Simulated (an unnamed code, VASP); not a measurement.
AlRu in VASP and in the unnamed code

File INCAR:

```
SYSTEM = AlRu
ALGO     = Normal         ! electronic algorithm
DIPOL    = 0.5 0.5 0.323
EDIFF    = 1E-6           ! SCF threshold, eV
ENCUT    = 400            ! plane-wave cutoff, eV
GGA      = PE             ! functional
GGA_COMPAT= .False.      
IDIPOL   = 3            
ISIF     = 2              ! what is computed and relaxed
ISMEAR   = 1              ! smearing method
LASPH    = .True.         ! aspherical terms in the spheres
LCHARG   = .False.        ! write CHGCAR
LDIPOL   = .True.       
LREAL    = .False.        ! projectors in reciprocal space
LWAVE    = .False.        ! write WAVECAR
NBANDS   = 44             ! bands
NELM     = 120            ! most SCF steps
NELMDL   = -8           
PREC     = Accurate       ! precision mode
SIGMA    = 0.1            ! smearing width, eV
```

Contents of KPOINTS:

```
k-points
0
Gamma
  12 8 1
  0 0 0
```

File POSCAR:

```
AlRu
1.0
    3.0039950781      0.0000000000      0.0000000000
    0.0000000000      4.2482906008      0.0000000000
    0.0000000000      0.0000000000     28.4624323354
Ru Al
4 4
Direct
    0.0000000000      0.0000000000      0.2108041902
    0.0000000000      0.5000000000      0.2862889290
    0.0000000000      0.0000000000      0.3581092939
    0.0000000000      0.5000000000      0.4433240496
    0.5000000000      0.5000000000      0.2108041902
    0.5000000000      0.0000000000      0.2837955938
    0.5000000000      0.5000000000      0.3612650272
    0.5000000000      0.0000000000      0.4272549125
```

Input for the unnamed code:

```yaml
crystal:
  lattice:
    - [3.0039950781, 0.0, 0.0]
    - [0.0, 4.2482906008, 0.0]
    - [0.0, 0.0, 28.4624323354]
  atoms:
    - { symbol: Ru, position: [0.0, 0.0, 0.2108041902] }
    - { symbol: Al, position: [0.5, 0.5, 0.2108041902] }
    - { symbol: Ru, position: [0.0, 0.5, 0.286288929] }
    - { symbol: Al, position: [0.5, 0.0, 0.2837955938] }
    - { symbol: Ru, position: [0.0, 0.0, 0.3581092939] }
    - { symbol: Al, position: [0.5, 0.5, 0.3612650272] }
    - { symbol: Ru, position: [0.0, 0.5, 0.4433240496] }
    - { symbol: Al, position: [0.5, 0.0, 0.4272549125] }
basis:
  ecutwfc: 420
kpoints:
  mp_grid: { grid: [12, 8, 1] }
hamiltonian:
  xc: pbe
scf:
  occupations: { method: methfessel_paxton, width: 0.1 }
  n_extra_bands: 8
  max_iter: 160
output:
  forces: true
  eigenvalues: true
  write_density: true
  write_potential: true
  elf: true
  volumetric_format: npy
efield:
  axis: 3
  dipole_correction: true
```

Alike in both runs: task single point; functional PBE; k mesh 12 × 8 × 1; occupations methfessel-paxton of order 1, width 0.1 eV; no spin polarisation.

```csv
,VASP,unnamed code
version,VASP 6.6.1,unnamed code
potentials or method,"VASP PAW PBE potentials, release 64 (Ru_pv, Al)","scalar-relativistic, plane waves, PAW"
plane-wave cutoff (eV),400,420
valence electrons in the cell,68,76
```

```csv
,VASP,unnamed code,unnamed code less VASP
gap on the k mesh at the Fermi level (eV),none,none,-
rms of the force components (eV/Å),0.448,0.447,-0.0008
```

A gap of «none» marks a metal or a gap that the smearing closes. VASP's potentials hold 68 valence electrons a cell and the unnamed code's 76, so a difference there can come from the potentials and not from the codes. The unnamed code's warnings: xc potential rough in thin density.

Run times:

|  | VASP | unnamed code |
| --- | --- | --- |
| wall time | not given | 18 s |
| run on | 1 core | 4 threads |
| processor | virtual AMD Turin | Intel Xeon Platinum 8259CL (Skylake/Cascade Lake) |
| launch command | `mpirun -np 1 vasp_std > vasp.out` | `dft run input.yaml --threads 4 --pin off --max-ram 10240MiB --backend cpu --events-out ev --progress --plain --runs-dir out` |

Each time is that of a single run on a shared host, so it is rough. A run may also have computed things that aren't shown. The unnamed code was a development build.
